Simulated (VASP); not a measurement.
# K2Br6F (Fm-3m) in VASP: single point with PBE

Aim: the single point of K2Br6F with PBE.

Program: VASP 6.6.1. These are calculated values, not measurements. Logs are shortened: lines on timing, memory, paths and dates and some standing lists are left out, and cuts for length are marked.

### 1 The cell of the first run

The structure is cubic, space group Fm-3m (No. 225). Conventional cell: a = 10.404 Å, b = 10.404 Å, c = 10.404 Å, α = 90.00°, β = 90.00°, γ = 90.00°. K (site symmetry -43m) has 12 Br at 3.68 Å and 4 F at 4.51 Å within 4.8 Å. Within 3.3 Å of F (site symmetry m-3m) lie 6 Br at 2.50 Å. Br (site symmetry 4mm) has 1 F at 2.50 Å within 3.3 Å.

### 2 Single point, PBE

INCAR

```
PREC = Accurate
ENCUT = 600
EDIFF = 1E-6
ISMEAR = -1
SIGMA = 0.1
LREAL = False
LASPH = True
NELM = 120
ALGO = Normal
ISIF = 2
LWAVE = False
LCHARG = False
GGA = PE
NBANDS = 44
GGA_COMPAT = False
```

KPOINTS

```
Automatic mesh
0
Gamma
  3 3 3
```

POSCAR

```
K2Br6F
1.0
    0.0000000000      5.2020800000      5.2020800000
    5.2020800000      0.0000000000      5.2020800000
    5.2020800000      5.2020800000      0.0000000000
K F Br
2 1 6
Direct
    0.2500000000      0.2500000000      0.2500000000
    0.7500000000      0.7500000000      0.7500000000
    0.0000000000      0.0000000000      0.0000000000
    0.7600000000      0.2400000000      0.2400000000
    0.2400000000      0.7600000000      0.2400000000
    0.2400000000      0.7600000000      0.7600000000
    0.7600000000      0.2400000000      0.7600000000
    0.2400000000      0.2400000000      0.7600000000
    0.7600000000      0.7600000000      0.2400000000
```

Potentials or basis: VASP PAW PBE potentials, release 64 (K_sv, F, Br).

Started as:

```bash
$ cat potpaw_PBE.64/K_sv/POTCAR potpaw_PBE.64/F/POTCAR potpaw_PBE.64/Br/POTCAR > POTCAR
$ mpirun -np 1 vasp_std > vasp.out
```

OUTCAR:

```text
PREC = Accurate
   ENCUT = 600
   EDIFF = 1E-6
   ISMEAR = -1
   LREAL = False
   LASPH = True
   NELM = 120
   ISIF = 2
   GGA = PE

 ion  position               nearest neighbor table
   1  0.250  0.250  0.250-
   2  0.750  0.750  0.750-
   3  0.000  0.000  0.000-
   4  0.760  0.240  0.240-
   5  0.240  0.760  0.240-
   6  0.240  0.760  0.760-
   7  0.760  0.240  0.760-
   8  0.240  0.240  0.760-
   9  0.760  0.760  0.240-

  LATTYP: Found a face centered cubic cell.
 ALAT       =    10.4041600000

  Lattice vectors:

 A1 = (   0.0000000000,   5.2020800000,   5.2020800000)
 A2 = (   5.2020800000,   0.0000000000,   5.2020800000)
 A3 = (   5.2020800000,   5.2020800000,   0.0000000000)

Analysis of symmetry for initial positions (statically):
=====================================================================
 Subroutine PRICEL returns:
 Original cell was already a primitive cell.

 Routine SETGRP: Setting up the symmetry group for a
 face centered cubic supercell.

 Subroutine GETGRP returns: Found 48 space group operations
 (whereof 48 operations were pure point group operations)
 out of a pool of 48 trial point group operations.

The static configuration has the point symmetry O_h .

Analysis of symmetry for dynamics (positions and initial velocities):
=====================================================================
 Subroutine PRICEL returns:
 Original cell was already a primitive cell.

 Routine SETGRP: Setting up the symmetry group for a
 face centered cubic supercell.

 Subroutine GETGRP returns: Found 48 space group operations
 (whereof 48 operations were pure point group operations)
 out of a pool of 48 trial point group operations.

The dynamic configuration has the point symmetry O_h .

 Subroutine INISYM returns: Found 48 space group operations
 (whereof 48 operations are pure point group operations),
 and found     1 'primitive' translations

----------------------------------------------------------------------------------------

                                     Primitive cell

[... 82 lines left out ...]
   NELM   =    120;   NELMIN=  2; NELMDL= -5     # of ELM steps
   EDIFF  = 0.1E-05   stopping-criterion for ELM
   LREAL  =      F    real-space projection
   EDIFFG = 0.1E-04   stopping-criterion for IOM
   NSW    =      0    number of steps for IOM
   IBRION =     -1    ionic relax: 0-MD 1-quasi-New 2-CG
   NFREE  =      0    steps in history (QN), initial steepest desc. (CG)
   ISIF   =      2    stress and relaxation
   ISYM   =      2    0-nonsym 1-usesym 2-fastsym
   POTIM  = 0.5000    time-step for ionic-motion
   TEBEG  =    0.0;   TEEND  =   0.0 temperature during run
   PSTRESS=    0.0 pullay stress
   NELECT =      67.0000    total number of electrons
   NUPDOWN=      -1.0000    fix difference up-down
   EMIN   =  10.00;   EMAX   =-10.00  energy-range for DOS
   EFERMI =   0.00;   METHOD = LEGACY
   ISMEAR =    -1;   SIGMA  =   0.10  broadening in eV -4-tet -1-fermi 0-gaus
   EFERMI_NEDOS =   21; number of points for ismear=-14 and -15
   IALGO  =     38    algorithm
   IMIX   =      4    mixing-type and parameters
     AMIX     =   0.40;   BMIX     =  1.00
     AMIX_MAG =   1.60;   BMIX_MAG =  1.00
  volume/ion in A,a.u.               =      31.28       211.11
  Fermi-wavevector in a.u.,A,eV,Ry     =   1.014486  1.917101 14.002870  1.029182
  Thomas-Fermi vector in A             =   2.147716
   LORBIT       =      0    0 simple, 1 ext, 2 COOP (PROOUT), +10 PAW based schemes
   GGA     = PE    functional components
   LHFCALC =     F    Hartree Fock is set to
   AEXX    =    0.0000 exact exchange contribution
   IVDW    =     0    specifies the selected vdW correction
   LEPSILON=     F    determine dielectric tensor
   LRPA    =     F    only Hartree local field effects (RPA)
 non-spin polarized calculation
  energy-cutoff  :      600.00
  volume of cell :      281.55
 maximum number of plane-waves:      9407
   NGX = 29   NGY = 29   NGZ = 29

 number of electron      67.0000005 magnetization

 Free energy of the ion-electron system (eV)
  ---------------------------------------------------
  ext. energy  EPLUGINS =         0.00000000
  ---------------------------------------------------
  free energy    TOTEN  =       -18.20427509 eV

  energy without entropy =      -17.82544867  energy(sigma->0) =      -18.01486188

 E-fermi :  -0.5791     XC(G=0):  -7.9490

 val. band max:       -0.6128911677   @ k =   0.0000   0.0000   0.0000
 cond. band min:      -0.5753314222   @ k =  -0.3333   0.3333   0.0000
 fundamental gap:      0.0375597455
 Fermi energy:        -0.5791045424

 k-point     1 :       0.0000    0.0000    0.0000
  band No.  band energies     occupation
      1     -29.2619      2.00000
      2     -29.2609      2.00000
      3     -23.0090      2.00000
      4     -14.3112      2.00000
      5     -14.0043      2.00000
      6     -14.0043      2.00000
[... 177 lines left out ...]
     43       7.3947      0.00000
     44       7.5841      0.00000

------------------------ aborting loop because EDIFF is reached ----------------------------------------

  FORCE on cell =-STRESS in cart. coord.  units (eV):
  Direction    XX          YY          ZZ          XY          YZ          ZX
  --------------------------------------------------------------------------------------
  -------------------------------------------------------------------------------------
  Total       -0.1465237     -0.1465237     -0.1465237      0.0000000     -0.0000000      0.0000000
  in kB       -0.8337913     -0.8337913     -0.8337913      0.0000000     -0.0000000      0.0000000
  external PRESSURE =      -0.8337913 kB  Pullay stress =       0.0000000 kB

 VOLUME and BASIS-vectors are now :
 -----------------------------------------------------------------------------
  energy-cutoff  :      600.00
  volume of cell :      281.55
      direct lattice vectors                 reciprocal lattice vectors
     0.000000000  5.202080000  5.202080000    -0.096115400  0.096115400  0.096115400
     5.202080000  0.000000000  5.202080000     0.096115400 -0.096115400  0.096115400
     5.202080000  5.202080000  0.000000000     0.096115400  0.096115400 -0.096115400

 POSITION                                       TOTAL-FORCE (eV/Angst)
 -----------------------------------------------------------------------------------
      2.60104      2.60104      2.60104        -0.000000      0.000000     -0.000000
      7.80312      7.80312      7.80312        -0.000000      0.000000      0.000000
      0.00000      0.00000      0.00000        -0.000000      0.000000      0.000000
      2.49700      5.20208      5.20208         0.547915      0.000000      0.000000
      5.20208      2.49700      5.20208        -0.000000      0.547915      0.000000
      7.90716      5.20208      5.20208        -0.547915      0.000000      0.000000
      5.20208      7.90716      5.20208        -0.000000     -0.547915      0.000000
      5.20208      5.20208      2.49700        -0.000000      0.000000      0.547915
      5.20208      5.20208      7.90716        -0.000000      0.000000     -0.547915
 -----------------------------------------------------------------------------------
    total drift:                                0.000000      0.000000     -0.000000

  FREE ENERGIE OF THE ION-ELECTRON SYSTEM (eV)
  ---------------------------------------------------
  free  energy   TOTEN  =       -18.2042750881 eV

  energy  without entropy=      -17.8254486716  energy(sigma->0) =      -18.01486188
```

OSZICAR:

```text
N       E                     dE             d eps       ncg     rms          rms(c)
DAV:   1     0.523198323516E+03    0.52320E+03   -0.30664E+04   352   0.145E+03
DAV:   2     0.259965074173E+02   -0.49720E+03   -0.48699E+03   468   0.314E+02
DAV:   3    -0.177877009138E+02   -0.43784E+02   -0.43324E+02   472   0.900E+01
DAV:   4    -0.186498715717E+02   -0.86217E+00   -0.85871E+00   468   0.133E+01
DAV:   5    -0.187032465246E+02   -0.53375E-01   -0.53365E-01   528   0.195E+00    0.709E+00
DAV:   6    -0.187094495292E+02   -0.62030E-02   -0.22332E+00   380   0.694E+00    0.778E+00
DAV:   7    -0.182517561379E+02    0.45769E+00   -0.10242E+00   472   0.509E+00    0.314E+00
DAV:   8    -0.182022104386E+02    0.49546E-01   -0.23222E-01   412   0.206E+00    0.815E-01
DAV:   9    -0.182037146833E+02   -0.15042E-02   -0.25475E-02   432   0.729E-01    0.323E-01
DAV:  10    -0.182041428169E+02   -0.42813E-03   -0.32300E-03   416   0.278E-01    0.724E-02
DAV:  11    -0.182042318202E+02   -0.89003E-04   -0.37882E-04   480   0.817E-02    0.440E-02
DAV:  12    -0.182042739841E+02   -0.42164E-04   -0.11368E-04   400   0.514E-02    0.117E-02
DAV:  13    -0.182042751452E+02   -0.11612E-05   -0.88423E-06   488   0.136E-02    0.434E-03
DAV:  14    -0.182042750881E+02    0.57150E-07   -0.11448E-06   296   0.535E-03
   1 F= -.18204275E+02 E0= -.18014862E+02  d E =-.378826E+00
```

stdout:

```text
POSCAR found type information on POSCAR K F Br
 POSCAR found :  3 types and       9 ions
 scaLAPACK will be used
 LDA part: xc-table for (Slater+PW92), standard interpolation
 POSCAR, INCAR and KPOINTS ok, starting setup
 FFT: planning ... GRIDC
 FFT: planning ... GRID_SOFT
 FFT: planning ... GRID
 WAVECAR not read
 entering main loop
```

Wall time 3.9 min (1 thread of Intel Xeon 8481C, shared host); peak memory 0.52 GiB.

Results:

```yaml
Free_energy: -18.2043 eV
Pressure: -0.1 GPa
Largest_force: 0.548 eV/Å
Band_gap_on_the_k_mesh: zero (an odd number of electrons rules out a gap without spin polarisation)
```

Forces on the atoms (eV/Å):
```
K    0.000  0.000  0.000
K    0.000  0.000  0.000
F    0.000  0.000  0.000
Br   0.548  0.000  0.000
Br   0.000  0.548  0.000
Br  -0.548  0.000  0.000
Br   0.000 -0.548  0.000
Br   0.000  0.000  0.548
Br   0.000  0.000 -0.548
```

Caveat: an odd number of electrons without spin polarisation forces a metal; a magnetic or distorted state may lie lower.

The gap in the log of VASP goes by the Fermi energy; the results here count the filled bands.